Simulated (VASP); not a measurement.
Runs of VASP 6.6.1 on Te2Mo (2H sheet). The structure is that of space group P-6m2 (No. 187), or close to it. The cells are those of the table. 

| cell | k mesh | cutoff (eV) | smearing | gap on the mesh (eV) | largest force (eV/Å) |
| --- | --- | --- | --- | --- | --- |
| a = 3.585, b = 3.585, c = 18.000 Å, angles 90.0, 90.0, 120.0°, 3 atoms | 6 × 6 × 1 | 400 | gaussian 0.1 eV | 0.97 | (a) |
| a = 3.585, b = 3.585, c = 18.000 Å, angles 90.0, 90.0, 120.0°, 3 atoms | 12 × 12 × 1 | 400 | gaussian 0.02 eV | 0.97 | 0.56 |
| a = 3.555, b = 3.555, c = 30.833 Å, angles 90.0, 90.0, 120.0°, 3 atoms | 12 × 12 × 1 | 520 | gaussian 0.02 eV | 1.08 | 0.01 |
| a = 3.555, b = 3.555, c = 30.833 Å, angles 90.0, 90.0, 120.0°, 3 atoms | 12 × 12 × 1 | 400 | gaussian 0.02 eV | 1.08 | 0.01 |

Alike in all rows: task single point; level PBE; potentials or basis VASP PAW PBE potentials, release 64 (Mo_sv, Te); no spin polarisation.

Task: Fill in the values left out.

Result: (a) 0.57.

Caveats: spin-orbit coupling is left out, which moves the levels of the heavy elements.

A k mesh can miss the band edges, and the runs leave out spin-orbit coupling on Mo, Te.

Timing: 4 timed runs behind this (PBE single point; inputs of 3 atoms) needed 24 s to 4.9 min of wall time each, on one MPI rank of AMD EPYC 7R13 (Zen 3) or AMD EPYC 9R45 (Zen 5). Launch command: `mpirun -np 1 vasp_std > vasp.out`. The hosts were shared with other jobs, which can slow a run.
